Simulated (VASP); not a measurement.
Set up this calculation in VASP 6.6.1, as the native input.

```
Task                   : single point
Functional             : PBE
Potentials or basis    : VASP PAW PBE potentials, release 64 (Pa, Br)
Cutoff                 : 520 eV
k mesh                 : 4 × 4 × 2
Occupations            : gaussian, width 0.05 eV
Spin                   : collinear spin
Starting moments       : [2.0, 2.0, 0.0, 0.0, 0.0, 0.0, 0.0, 0.0] μB
Dipole correction      : no
Further INCAR settings : ALGO = Normal; EDIFF = 1e-06; NBANDS = 48
```

The structure of PaBr3 lies in POSCAR:

```
PaBr3
1.0
    5.4104095837      0.0000000000      0.0000000000
   -2.7052047918      4.6855521443      0.0000000000
    0.0000000000      0.0000000000      9.5921292378
Pa Br
2 6
Direct
    0.3333333333      0.6666666667      0.2500000000
    0.6666666667      0.3333333333      0.7500000000
    0.0000000000      0.0000000000      0.2500000000
    0.0000000000      0.0000000000      0.7500000000
    0.3333333333      0.6666666667      0.5700000000
    0.6666666667      0.3333333333      0.0700000000
    0.6666666667      0.3333333333      0.4300000000
    0.3333333333      0.6666666667      0.9300000000
```

The input as run:

INCAR

```
SYSTEM = PaBr3
PREC = Accurate
ENCUT = 520
EDIFF = 1E-6
ISMEAR = 0
SIGMA = 0.05
LREAL = .FALSE.
LASPH = .TRUE.
NELM = 150
ALGO = Normal
ISIF = 2
LWAVE = .FALSE.
LCHARG = .TRUE.
ISPIN = 2
MAGMOM = 2 2 0 0 0 0 0 0
LORBIT = 11
LMAXMIX = 6
GGA = PE
LELF = .TRUE.
LVHAR = .TRUE.
NBANDS = 48
```

KPOINTS

```
Automatic mesh
0
G
  4 4 2
  0 0 0
```

Potentials or basis: VASP PAW PBE potentials, release 64 (Pa, Br).

The run is started by

```bash
$ cat potpaw_PBE.64/Pa/POTCAR potpaw_PBE.64/Br/POTCAR > POTCAR
$ mpirun -np 1 vasp_std > vasp.out
```

It gave:

```yaml
Pressure: -1.9 GPa
Largest_force: 0.299 eV/Å
Band_gap_on_the_k_mesh: zero (filled and empty bands overlap)
Net_moment: 4.00 μB per cell
Site_moments: Pa +1.92; Br -0.02 μB
Valence_electrons_inside_the_program's_atomic_spheres: Pa 10.28; Br 4.89, 4.88 (each value once)
```

Caveat: spin-orbit coupling is left out, which moves the levels of the heavy elements.

Wall time 5.1 min on 1 thread of Intel(R) Xeon(R) Platinum 8259CL CPU @ 2.50GHz (Skylake/Cascade Lake) (shared host), peak memory 0.49 GiB.
